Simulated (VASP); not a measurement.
# Sn2HgBN3 (Amm2) in VASP: a series of runs, part 2 of 2

VASP 6.6.1. The steps go on from the part before.

## (3) Relaxation of cell and atoms, PBE

This run uses another cell than the first one, of 14.45 Å³/atom.

INCAR reads:

```
PREC = Accurate
ENCUT = 600
EDIFF = 1E-6
ISMEAR = 0
SIGMA = 0.1
LREAL = F
LASPH = T
NELM = 100
ALGO = Normal
ISIF = 3
LWAVE = F
LCHARG = F
GGA = PE
IBRION = 2
NSW = 100
EDIFFG = -0.01
```

KPOINTS reads:

```
Automatic mesh
0
Gamma
  10 6 6
```

POSCAR reads:

```
Sn2HgBN3
1.0
    3.3005760212      0.0000000000      0.0000000000
    0.0000000000      3.3520833989      4.5718622843
    0.0000000000     -3.3520833989      4.5718622843
Sn B Hg N
2 1 1 3
Direct
    0.5000000000      0.9276829543      0.4349578363
    0.5000000000      0.4349578363      0.9276829543
    0.0000000000      0.9330922088      0.9330922088
    0.0000000000      0.3982609149      0.3982609149
    0.0000000000      0.7691080988      0.7691080988
    0.0000000000      0.2076200388      0.8292778781
    0.0000000000      0.8292778781      0.2076200388
```

Potentials or basis: VASP PAW PBE potentials, release 64 (Sn_d, B, Hg, N).

Run with:

```
> cat potpaw_PBE.64/Sn_d/POTCAR potpaw_PBE.64/B/POTCAR potpaw_PBE.64/Hg/POTCAR potpaw_PBE.64/N/POTCAR > POTCAR
> mpirun -np 1 vasp_std > vasp.out
```

OUTCAR:

```text
PREC = Accurate
   ENCUT = 600
   EDIFF = 1E-6
   ISMEAR = 0
   LREAL = F
   LASPH = T
   NELM = 100
   ISIF = 3
   GGA = PE
   IBRION = 2
   NSW = 100
   EDIFFG = -0.01

 ion  position               nearest neighbor table
   1  0.500  0.928  0.435-   7 2.26   7 2.26   5 2.47   5 2.47   4 3.09   4 3.09   2 3.30   2 3.40
                             4 3.49   4 3.49
   2  0.500  0.435  0.928-   6 2.26   6 2.26   5 2.47   5 2.47   4 3.09   4 3.09   1 3.30   1 3.40
                             4 3.49   4 3.49
   3  0.000  0.933  0.933-   6 1.49   7 1.49   5 1.50
   4  0.000  0.398  0.398-   6 2.36   7 2.36   1 3.09   2 3.09   1 3.09   2 3.09   1 3.49   2 3.49
                             1 3.49   2 3.49
   5  0.000  0.769  0.769-   3 1.50   2 2.47   1 2.47   1 2.47   2 2.47
   6  0.000  0.208  0.829-   3 1.49   2 2.26   2 2.26   4 2.36
   7  0.000  0.829  0.208-   3 1.49   1 2.26   1 2.26   4 2.36

  LATTYP: Found a base centered orthorhombic cell.
 ALAT       =     6.7041667978
 B/A-ratio  =     1.3638867952
 C/A-ratio  =     0.4923171098

  Lattice vectors:

 A1 = (   0.0000000000,   3.3520833989,  -4.5718622843)
 A2 = (   0.0000000000,   3.3520833989,   4.5718622843)
 A3 = (   3.3005760212,   0.0000000000,   0.0000000000)

Analysis of symmetry for initial positions (statically):
=====================================================================
 Subroutine PRICEL returns:
 Original cell was already a primitive cell.

 Routine SETGRP: Setting up the symmetry group for a
 base centered orthorhombic supercell.

 Subroutine GETGRP returns: Found  4 space group operations
 (whereof  4 operations were pure point group operations)
 out of a pool of  8 trial point group operations.

The static configuration has the point symmetry C_2v.

Analysis of symmetry for dynamics (positions and initial velocities):
=====================================================================
 Subroutine PRICEL returns:
 Original cell was already a primitive cell.

 Routine SETGRP: Setting up the symmetry group for a
 base centered orthorhombic supercell.

 Subroutine GETGRP returns: Found  4 space group operations
 (whereof  4 operations were pure point group operations)
 out of a pool of  8 trial point group operations.

The dynamic configuration has the point symmetry C_2v.

 Subroutine INISYM returns: Found  4 space group operations
 (whereof  4 operations are pure point group operations),
 and found     1 'primitive' translations

----------------------------------------------------------------------------------------

                                     Primitive cell

  volume of cell :     101.1644

  direct lattice vectors                    reciprocal lattice vectors
     3.300576021  0.000000000  0.000000000     0.302977418  0.000000000  0.000000000
     0.000000000  3.352083399  4.571862284     0.000000000  0.149160967  0.109364624
     0.000000000 -3.352083399  4.571862284     0.000000000 -0.149160967  0.109364624

  length of vectors
     3.300576021  5.669072928  5.669072928     0.302977418  0.184958414  0.184958414

  position of ions in fractional coordinates (direct lattice)
     0.500000000  0.927682954  0.434957836
     0.500000000  0.434957836  0.927682954
     0.000000000  0.933092209  0.933092209
     0.000000000  0.398260915  0.398260915
[... 75 lines left out ...]
 SYSTEM =  unknown system
   PREC   = accura    normal or accurate (medium, high low for compatibility)
   ISTART =      0    job   : 0-new  1-cont  2-samecut
   ICHARG =      2    charge: 1-file 2-atom 10-const
   ISPIN  =      1    spin polarized calculation?
   LNONCOLLINEAR =      F non collinear calculations
   LSORBIT =      F    spin-orbit coupling
   LASPH  =      T    aspherical Exc in radial PAW
   ENCUT  =  600.0 eV  44.10 Ry    6.64 a.u.   6.59 11.32 11.32*2*pi/ulx,y,z
   NELM   =    100;   NELMIN=  2; NELMDL= -5     # of ELM steps
   EDIFF  = 0.1E-05   stopping-criterion for ELM
   LREAL  =      F    real-space projection
   EDIFFG = -.1E-01   stopping-criterion for IOM
   NSW    =    100    number of steps for IOM
   IBRION =      2    ionic relax: 0-MD 1-quasi-New 2-CG
   NFREE  =      1    steps in history (QN), initial steepest desc. (CG)
   ISIF   =      3    stress and relaxation
   ISYM   =      2    0-nonsym 1-usesym 2-fastsym
   POTIM  = 0.5000    time-step for ionic-motion
   TEBEG  =    0.0;   TEEND  =   0.0 temperature during run
   PSTRESS=    0.0 pullay stress
   NELECT =      58.0000    total number of electrons
   NUPDOWN=      -1.0000    fix difference up-down
   EMIN   =  10.00;   EMAX   =-10.00  energy-range for DOS
   EFERMI =   0.00;   METHOD = LEGACY
   ISMEAR =     0;   SIGMA  =   0.10  broadening in eV -4-tet -1-fermi 0-gaus
   EFERMI_NEDOS =   21; number of points for ismear=-14 and -15
   IALGO  =     38    algorithm
   IMIX   =      4    mixing-type and parameters
     AMIX     =   0.40;   BMIX     =  1.00
     AMIX_MAG =   1.60;   BMIX_MAG =  1.00
  volume/ion in A,a.u.               =      14.45        97.53
  Fermi-wavevector in a.u.,A,eV,Ry     =   1.360008  2.570043 25.165648  1.849623
  Thomas-Fermi vector in A             =   2.486707
   LORBIT       =      0    0 simple, 1 ext, 2 COOP (PROOUT), +10 PAW based schemes
   GGA     = PE    functional components
   LHFCALC =     F    Hartree Fock is set to
   AEXX    =    0.0000 exact exchange contribution
   IVDW    =     0    specifies the selected vdW correction
   LEPSILON=     F    determine dielectric tensor
   LRPA    =     F    only Hartree local field effects (RPA)
 conjugate gradient relaxation of ions
 non-spin polarized calculation
 Gauss-broadening in eV      SIGMA  =   0.10
  energy-cutoff  :      600.00
  volume of cell :      101.16
 maximum number of plane-waves:      3402
 NGX is ok and might be reduce to    28

--------------------------------------- Ionic step        1  -------------------------------------------

 number of electron      58.0000002 magnetization

 Free energy of the ion-electron system (eV)
  ---------------------------------------------------
  ext. energy  EPLUGINS =         0.00000000
  ---------------------------------------------------
  free energy    TOTEN  =       -37.90766023 eV

  energy without entropy =      -37.89339026  energy(sigma->0) =      -37.90052525

------------------------ aborting loop because EDIFF is reached ----------------------------------------

  FORCE on cell =-STRESS in cart. coord.  units (eV):
  Direction    XX          YY          ZZ          XY          YZ          ZX
  --------------------------------------------------------------------------------------
  -------------------------------------------------------------------------------------
  Total        0.4297290     -0.1104401      0.1915559      0.0000000      0.0000000      0.0000000
  in kB        6.8057742     -1.7490802      3.0337409      0.0000000      0.0000000      0.0000000
  external PRESSURE =       2.6968116 kB  Pullay stress =       0.0000000 kB
[... 104 lines left out ...]
  FREE ENERGIE OF THE ION-ELECTRON SYSTEM (eV)
  ---------------------------------------------------
  free  energy   TOTEN  =       -37.9114696067 eV

  energy  without entropy=      -37.8977597613  energy(sigma->0) =      -37.90461468

[... ionic steps 4 to 10 ...]

--------------------------------------- Ionic step       11  -------------------------------------------

 number of electron      58.0000005 magnetization

------------------------ aborting loop because EDIFF is reached ----------------------------------------
[... 77 lines left out ...]
--------------------------------------- Ionic step       13  -------------------------------------------

 number of electron      58.0000004 magnetization

 Free energy of the ion-electron system (eV)
  ---------------------------------------------------
  ext. energy  EPLUGINS =         0.00000000
  ---------------------------------------------------
  free energy    TOTEN  =       -37.91438999 eV

  energy without entropy =      -37.90214553  energy(sigma->0) =      -37.90826776

 E-fermi :   6.7019     XC(G=0): -11.0418

 val. band max:        6.6898622581   @ k =   0.5000   0.3333   0.1667
 cond. band min:       6.7286635847   @ k =   0.2000  -0.1667   0.1667
 fundamental gap:      0.0388013266
 Fermi energy:         6.7018729866

 k-point     1 :       0.0000    0.0000    0.0000
  band No.  band energies     occupation
      1     -15.0680      2.00000
      2     -14.9648      2.00000
      3     -14.9581      2.00000
      4     -14.8830      2.00000
      5     -14.8798      2.00000
      6     -14.8543      2.00000
[... 877 lines left out ...]
     33       9.8329      0.00000
     34      10.3055      0.00000

 [... further k-points ...]
[... 5 lines left out ...]
  --------------------------------------------------------------------------------------
  -------------------------------------------------------------------------------------
  Total       -0.0058743      0.0345712     -0.0084752      0.0000000      0.0000000      0.0000000
  in kB       -0.0922618      0.5429769     -0.1331118      0.0000000      0.0000000      0.0000000
  external PRESSURE =       0.1058678 kB  Pullay stress =       0.0000000 kB
[... 22 lines left out ...]
  FREE ENERGIE OF THE ION-ELECTRON SYSTEM (eV)
  ---------------------------------------------------
  free  energy   TOTEN  =       -37.9143899904 eV

  energy  without entropy=      -37.9021455335  energy(sigma->0) =      -37.90826776

 reached required accuracy - stopping structural energy minimisation
```

It took 29 min on 1 thread of Intel Xeon Platinum 8488C (Sapphire Rapids), shared host; peak memory 0.5 GiB.

What came out:

- Free energy: -37.9144 eV
- Relaxed volume: 14.57 Å³/atom
- Relaxed cell: a = 3.323 Å, b = 5.684 Å, c = 5.684 Å, α = 71.85°, β = 90.00°, γ = 90.00°
- Space group after relaxing (to 0.1 Å): Amm2 (No. 38)
- Energy gained by relaxing: 1.0 meV/atom
- Ionic steps: 13
- Pressure after relaxing: 0.0 GPa
- Largest force after relaxing: 0.010 eV/Å
- Band gap on the k mesh: zero (bands 29 and 30 overlap by 1.21 eV)

Forces in eV/Å, atoms in the order of the input:
```
Sn   0.000 -0.008  0.001
Sn   0.000  0.008  0.001
B    0.000  0.000 -0.001
Hg   0.000  0.000 -0.008
N    0.000  0.000  0.010
N    0.000  0.000 -0.002
N    0.000  0.000 -0.002
```

The path:
```tsv
step	energy change (eV)	largest force (eV/Å)	pressure (GPa)	volume (Å³)
1	0.0000	0.1443	0.27	101.16
2	-0.0034	0.0998	0.19	101.52
3	-0.0038	0.1208	0.16	101.70
4	-0.0055	0.0919	-0.30	102.17
5	-0.0055	0.0853	-0.28	102.16
6	-0.0063	0.0287	0.03	101.97
7	-0.0063	0.0256	0.02	101.96
8	-0.0065	0.0218	0.03	101.97
9	-0.0066	0.0334	0.06	101.98
10	-0.0066	0.0250	-0.11	102.08
11	-0.0067	0.0200	-0.03	102.04
12	-0.0067	0.0149	-0.02	102.03
13	-0.0067	0.0099	0.01	102.01
```

Final structure:
```
Sn B Hg N
1.0
     3.32292    0.00000    0.00000
     0.00000    3.33494    4.60261
     0.00000   -3.33494    4.60261
Sn B Hg N
2 1 1 3
Direct
  0.50000 0.92337 0.43485
  0.50000 0.43485 0.92337
  0.00000 0.93344 0.93344
  0.00000 0.39869 0.39869
  0.00000 0.77169 0.77169
  0.00000 0.20806 0.82989
  0.00000 0.82989 0.20806
```

Caveat: spin-orbit coupling is left out, which moves the levels of the heavy elements.

The gap in the log of VASP goes by the Fermi energy; the results here count the filled bands.